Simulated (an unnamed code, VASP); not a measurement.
SnAs2: VASP beside the unnamed code

INCAR

```
PREC     = Accurate       # precision mode
ENCUT    = 600            # plane-wave cutoff, eV
EDIFF    = 1E-6           # SCF threshold, eV
ISMEAR   = 0              # smearing method
SIGMA    = 0.1            # smearing width, eV
LREAL    = F              # projectors in reciprocal space
LASPH    = T              # aspherical terms in the spheres
NELM     = 80             # most SCF steps
ALGO     = Normal         # electronic algorithm
ISIF     = 3              # what is computed and relaxed
LWAVE    = F              # write WAVECAR
LCHARG   = F              # write CHGCAR
GGA      = PE             # functional
IBRION   = 2              # ionic algorithm
NSW      = 90             # ionic steps
EDIFFG   = -0.04          # ionic threshold
```

KPOINTS

```
Automatic mesh
0
Gamma
  6 6 6
```

Contents of POSCAR:

```
SnAs2
1.0
   -1.7825773611      1.7825773611      5.8000106112
    1.7825773611     -1.7825773611      5.8000106112
    1.7825773611      1.7825773611     -5.8000106112
Sn As
1 2
Direct
    0.0000000000      0.0000000000      0.0000000000
    0.3400000000      0.3400000000      0.0000000000
    0.6600000000      0.6600000000      0.0000000000
```

Input for the unnamed code:

```yaml
crystal:
  lattice:
    - [-1.7825773611, 1.7825773611, 5.8000106112]
    - [1.7825773611, -1.7825773611, 5.8000106112]
    - [1.7825773611, 1.7825773611, -5.8000106112]
  atoms:
    - { symbol: Sn, position: [0.0, 0.0, 0.0] }
    - { symbol: As, position: [0.34, 0.34, 0.0] }
    - { symbol: As, position: [0.66, 0.66, 0.0] }
basis:
  ecutwfc: 420
kpoints:
  mp_grid: { grid: [6, 6, 6] }
hamiltonian:
  xc: pbe
scf:
  occupations: { method: gaussian, width: 0.1 }
  lower_state_search: "off"
output:
  forces: true
  stress: true
  eigenvalues: true
relax:
  adjacent_minimum: "off"
  f_tol: 0.04
  max_steps: 70
  cell: { stress_tol: 0.4 }
```

Alike in both runs: task relaxation of cell and atoms; functional PBE; k mesh 6 × 6 × 6; occupations gaussian, width 0.1 eV; no spin polarisation.

|  | VASP | unnamed code |
| --- | --- | --- |
| version | VASP 6.6.1 | unnamed code |
| potentials or method | VASP PAW PBE potentials, release 64 (Sn_d, As) | scalar-relativistic, plane waves, PAW |
| plane-wave cutoff (eV) | 600 | 420 |
| valence electrons in the cell | 24 | 44 |

```csv
,VASP,unnamed code,unnamed code less VASP
"gap on the k mesh at the Fermi level, each at its own relaxed structure (eV)",none,none,-
relaxed volume (Å³/atom),22.77,22.76,-0.006
relaxed length of the cell vector where the two differ most in proportion (Å),6.007,5.973,-0.0334
```

A gap of «none» marks a metal or a gap that the smearing closes. VASP's potentials hold 24 valence electrons a cell and the unnamed code's 44, so a difference there can come from the potentials and not from the codes.

The k mesh is coarse, so the values compare programs but aren't converged.

Cost of the runs:

- unnamed code: 26 s of wall time on 1 thread of an Arm Neoverse V1, started by `dft run input.yaml --threads 1 --pin off --max-ram 2560MiB --backend cpu --events-out ev --progress --plain --runs-dir out`.

Each run was timed once on a shared host, so it is rough. The unnamed code's time covers its whole relaxation, of 7 steps. The unnamed code was a development build. These times show the scale of the cost.
